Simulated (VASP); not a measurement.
# BN (F-43m) in VASP: relaxation of cell and atoms with LDA

Aim: the relaxation of cell and atoms of BN with LDA.

All numbers are computed with VASP 6.6.1; they aren't measurements. Logs are shortened: lines on timing, memory, paths and dates and some standing lists are left out, and cuts for length are marked.

### Step 1. The cell of the first run

It takes space group F-43m (No. 216, cubic). Conventional cell: a = 3.581 Å, b = 3.581 Å, c = 3.581 Å, α = 90.00°, β = 90.00°, γ = 90.00°. B (site symmetry -43m) has 4 N at 1.55 Å within 2.1 Å. Within 2.1 Å of N (site symmetry -43m) lie 4 B at 1.55 Å.

### Step 2. Relaxation of cell and atoms, LDA

INCAR reads:

```
SYSTEM = BN
ALGO = Normal
EDIFF = 1E-7
EDIFFG = -0.002
ENCUT = 600
GGA_COMPAT = .False.
IBRION = 2
ISIF = 3
ISMEAR = 0
LASPH = .True.
LCHARG = .False.
LREAL = .False.
LWAVE = .False.
NELM = 120
NELMIN = 4
NSW = 100
PREC = Accurate
SIGMA = 0.02
```

KPOINTS reads:

```
k-points
0
Gamma
  12 12 12
  0 0 0
```

POSCAR reads:

```
BN
1.0
    0.0000000000      1.7905522007      1.7905522007
    1.7905522007      0.0000000000      1.7905522007
    1.7905522007      1.7905522007      0.0000000000
B N
1 1
Direct
    0.0000000000      0.0000000000      0.0000000000
    0.2500000000      0.2500000000      0.2500000000
```

Potentials or basis: VASP PAW LDA potentials, release 64 (B, N).

The run is started by

```sh
> cat potpaw_LDA.64/B/POTCAR potpaw_LDA.64/N/POTCAR > POTCAR
> mpirun -np 1 vasp_std > vasp.out
```

OUTCAR:

```text
SYSTEM = BN
   EDIFF = 1E-7
   EDIFFG = -0.002
   ENCUT = 600
   IBRION = 2
   ISIF = 3
   ISMEAR = 0
   LASPH = .True.
   LREAL = .False.
   NELM = 120
   NELMIN = 4
   NSW = 100
   PREC = Accurate

 ion  position               nearest neighbor table
   1  0.000  0.000  0.000-   2 1.55   2 1.55   2 1.55   2 1.55
   2  0.250  0.250  0.250-   1 1.55   1 1.55   1 1.55   1 1.55

  LATTYP: Found a face centered cubic cell.
 ALAT       =     3.5811044014

  Lattice vectors:

 A1 = (   0.0000000000,   1.7905522007,   1.7905522007)
 A2 = (   1.7905522007,   0.0000000000,   1.7905522007)
 A3 = (   1.7905522007,   1.7905522007,   0.0000000000)

Analysis of symmetry for initial positions (statically):
=====================================================================
 Subroutine PRICEL returns:
 Original cell was already a primitive cell.

 Routine SETGRP: Setting up the symmetry group for a
 face centered cubic supercell.

 Subroutine GETGRP returns: Found 24 space group operations
 (whereof 24 operations were pure point group operations)
 out of a pool of 48 trial point group operations.

The static configuration has the point symmetry T_d .

Analysis of symmetry for dynamics (positions and initial velocities):
=====================================================================
 Subroutine PRICEL returns:
 Original cell was already a primitive cell.

 Routine SETGRP: Setting up the symmetry group for a
 face centered cubic supercell.

 Subroutine GETGRP returns: Found 24 space group operations
 (whereof 24 operations were pure point group operations)
 out of a pool of 48 trial point group operations.

The dynamic configuration has the point symmetry T_d .

 Subroutine INISYM returns: Found 24 space group operations
 (whereof 24 operations are pure point group operations),
 and found     1 'primitive' translations

----------------------------------------------------------------------------------------

                                     Primitive cell

  volume of cell :      11.4813

  direct lattice vectors                    reciprocal lattice vectors
     0.000000000  1.790552201  1.790552201    -0.279243465  0.279243465  0.279243465
     1.790552201  0.000000000  1.790552201     0.279243465 -0.279243465  0.279243465
     1.790552201  1.790552201  0.000000000     0.279243465  0.279243465 -0.279243465

[... 96 lines left out ...]
   EMIN   =  10.00;   EMAX   =-10.00  energy-range for DOS
   EFERMI =   0.00;   METHOD = LEGACY
   ISMEAR =     0;   SIGMA  =   0.02  broadening in eV -4-tet -1-fermi 0-gaus
   EFERMI_NEDOS =   21; number of points for ismear=-14 and -15
   IALGO  =     38    algorithm
   IMIX   =      4    mixing-type and parameters
     AMIX     =   0.40;   BMIX     =  1.00
     AMIX_MAG =   1.60;   BMIX_MAG =  1.00
  volume/ion in A,a.u.               =       5.74        38.74
  Fermi-wavevector in a.u.,A,eV,Ry     =   1.451358  2.742669 28.659851  2.106440
  Thomas-Fermi vector in A             =   2.568864
   LORBIT       =      0    0 simple, 1 ext, 2 COOP (PROOUT), +10 PAW based schemes
   GGA     = CA    functional components
   LHFCALC =     F    Hartree Fock is set to
   AEXX    =    0.0000 exact exchange contribution
   IVDW    =     0    specifies the selected vdW correction
   LEPSILON=     F    determine dielectric tensor
   LRPA    =     F    only Hartree local field effects (RPA)
 conjugate gradient relaxation of ions
 non-spin polarized calculation
 Gauss-broadening in eV      SIGMA  =   0.02
  energy-cutoff  :      600.00
  volume of cell :       11.48
 maximum number of plane-waves:       392
   NGX = 11   NGY = 11   NGZ = 11

--------------------------------------- Ionic step        1  -------------------------------------------

 number of electron       7.9999999 magnetization

 Free energy of the ion-electron system (eV)
  ---------------------------------------------------
  ext. energy  EPLUGINS =         0.00000000
  ---------------------------------------------------
  free energy    TOTEN  =       -19.41632926 eV

  energy without entropy =      -19.41632926  energy(sigma->0) =      -19.41632926

------------------------ aborting loop because EDIFF is reached ----------------------------------------

  FORCE on cell =-STRESS in cart. coord.  units (eV):
  Direction    XX          YY          ZZ          XY          YZ          ZX
  --------------------------------------------------------------------------------------
  -------------------------------------------------------------------------------------
  Total        0.0389304      0.0389304      0.0389304      0.0000000      0.0000000     -0.0000000
  in kB        5.4326038      5.4326038      5.4326038      0.0000000      0.0000000     -0.0000000
  external PRESSURE =       5.4326038 kB  Pullay stress =       0.0000000 kB
[... 59 lines left out ...]
--------------------------------------- Ionic step        3  -------------------------------------------

 number of electron       7.9999999 magnetization

 Free energy of the ion-electron system (eV)
  ---------------------------------------------------
  ext. energy  EPLUGINS =         0.00000000
  ---------------------------------------------------
  free energy    TOTEN  =       -19.41635544 eV

  energy without entropy =      -19.41635544  energy(sigma->0) =      -19.41635544

 E-fermi :   7.8748     XC(G=0): -13.2346

 val. band max:        7.7287367425   @ k =   0.0000   0.0000   0.0000
 cond. band min:      12.1038783709   @ k =   0.5000   0.5000   0.0000
 fundamental gap:      4.3751416284
 Fermi energy:         7.8748394265

 k-point     1 :       0.0000    0.0000    0.0000
  band No.  band energies     occupation
      1     -12.6485      2.00000
      2       7.7287      2.00000
      3       7.7287      2.00000
      4       7.7287      2.00000
      5      16.5389      0.00000
      6      16.5389      0.00000
      7      16.5389      0.00000
      8      18.6094      0.00000
[... 243 lines left out ...]
 k-point    24 :      -0.4167    0.1667    0.0000
  band No.  band energies     occupation
      1      -7.8629      2.00000
      2      -2.5205      2.00000
      3       3.5228      2.00000
      4       5.0789      2.00000
      5      17.0490      0.00000
      6      20.0275      0.00000
      7      20.2487      0.00000
      8      23.5991      0.00000

 [... further k-points ...]

------------------------ aborting loop because EDIFF is reached ----------------------------------------

  FORCE on cell =-STRESS in cart. coord.  units (eV):
  Direction    XX          YY          ZZ          XY          YZ          ZX
  --------------------------------------------------------------------------------------
  -------------------------------------------------------------------------------------
  Total        0.0000982      0.0000982      0.0000982      0.0000000     -0.0000000      0.0000000
  in kB        0.0136802      0.0136802      0.0136802      0.0000000     -0.0000000      0.0000000
  external PRESSURE =       0.0136802 kB  Pullay stress =       0.0000000 kB
[... 17 lines left out ...]
  FREE ENERGIE OF THE ION-ELECTRON SYSTEM (eV)
  ---------------------------------------------------
  free  energy   TOTEN  =       -19.4163554363 eV

  energy  without entropy=      -19.4163554363  energy(sigma->0) =      -19.41635544

 reached required accuracy - stopping structural energy minimisation
```

CONTCAR:

```text
BN
   1.00000000000000
     0.0000000000000000    1.7913557647988136    1.7913557647988136
     1.7913557647988136   -0.0000000000000000    1.7913557647988136
     1.7913557647988136    1.7913557647988136    0.0000000000000000
  B               N
     1     1
Direct
     0.0000000000000000    0.0000000000000000    0.0000000000000000
     0.2500000000000000    0.2500000000000000    0.2500000000000000

  0.00000000E+00  0.00000000E+00  0.00000000E+00
  0.00000000E+00  0.00000000E+00  0.00000000E+00
```

Wall time 7.5 s (1 thread of Intel Xeon 8481C, shared host); peak memory 0.11 GiB.

What came out:

```
Free energy                           : -19.4164 eV
Relaxed volume                        : 5.75 Å³/atom
Relaxed cell                          : a = 2.533 Å, b = 2.533 Å, c = 2.533 Å, α = 60.00°, β = 60.00°, γ = 60.00°
Space group after relaxing (to 0.1 Å) : F-43m (No. 216)
Energy gained by relaxing             : 0.0 meV/atom
Ionic steps                           : 3
Pressure after relaxing               : 0.0 GPa
Band gap on the k mesh                : 4.38 eV (least direct gap 8.81 eV)
```

Final structure:
```
CELL_PARAMETERS angstrom
0.00000 1.79136 1.79136
1.79136 0.00000 1.79136
1.79136 1.79136 0.00000
ATOMIC_POSITIONS crystal
B 0.00000 0.00000 0.00000
N 0.25000 0.25000 0.25000
```

Levels at points of the mesh, in eV from the valence-band top:
| k point | band 1 | band 2 | band 3 | band 4 | band 5 | band 6 | band 7 | band 8 |
| --- | --- | --- | --- | --- | --- | --- | --- | --- |
| (0.00, 0.00, 0.00) | -20.38 | 0.00 | 0.00 | 0.00 | 8.81 | 8.81 | 8.81 | 10.88 |
| (0.50, 0.00, 0.00) | -15.97 | -10.96 | -2.00 | -2.00 | 10.56 | 10.71 | 10.71 | 15.29 |
| (0.50, 0.50, 0.00) | -14.55 | -9.06 | -5.06 | -5.06 | 4.38 | 9.30 | 18.11 | 18.11 |
